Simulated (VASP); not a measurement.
Write the native input for VASP 6.6.1 that does the following.

- Task: relaxation of cell and atoms
- Functional: PBE
- Potentials or basis: VASP PAW PBE potentials, release 64 (K_sv, Cl)
- Cutoff: 500 eV
- k mesh: 6 × 6 × 6
- Occupations: gaussian, width 0.01 eV
- Spin: no spin polarisation
- Dipole correction: no
- Further INCAR settings: ALGO = Normal; EDIFF = 1e-07; IBRION = 2; EDIFFG = -0.001; NSW = 80; ISIF = 3

The structure of KCl lies in POSCAR:

```
KCl
1.0
    0.0000000000      3.1891817130      3.1891817130
    3.1891817130      0.0000000000      3.1891817130
    3.1891817130      3.1891817130      0.0000000000
K Cl
1 1
Direct
    0.0000000000      0.0000000000      0.0000000000
    0.5000000000      0.5000000000      0.5000000000
```

These files were run (other wordings do the same):

INCAR

```
  PREC = Accurate
  ENCUT = 500
  EDIFF = 1E-7
  ISMEAR = 0
  SIGMA = 0.01
  LREAL = F
  LASPH = T
  NELM = 120
  ALGO = Normal
  ISIF = 3
  LWAVE = F
  LCHARG = F
  GGA = PE
  IBRION = 2
  NSW = 80
  EDIFFG = -0.001
  GGA_COMPAT = F
  NELMIN = 4
```

KPOINTS

```
regular mesh
0
Gamma
  6 6 6
```

Potentials or basis: VASP PAW PBE potentials, release 64 (K_sv, Cl).

Launch:

```bash
$ cat potpaw_PBE.64/K_sv/POTCAR potpaw_PBE.64/Cl/POTCAR > POTCAR
$ mpirun -np 1 vasp_std > vasp.out
```

Results of the run:

```json
{
 "Relaxed volume": "32.49 Å³/atom",
 "Relaxed cell": "a = 4.513 Å, b = 4.513 Å, c = 4.513 Å, α = 60.00°, β = 60.00°, γ = 60.00°",
 "Space group after relaxing (to 0.1 Å)": "Fm-3m (No. 225)",
 "Energy gained by relaxing": "0.0 meV/atom",
 "Ionic steps": "3",
 "Pressure after relaxing": "0.0 GPa",
 "Band gap on the k mesh": "5.04 eV"
}
```

Run time: 35 s on 1 thread of Intel(R) Xeon(R) Processor (Emerald Rapids), with other jobs on the host, peak memory 0.21 GiB.
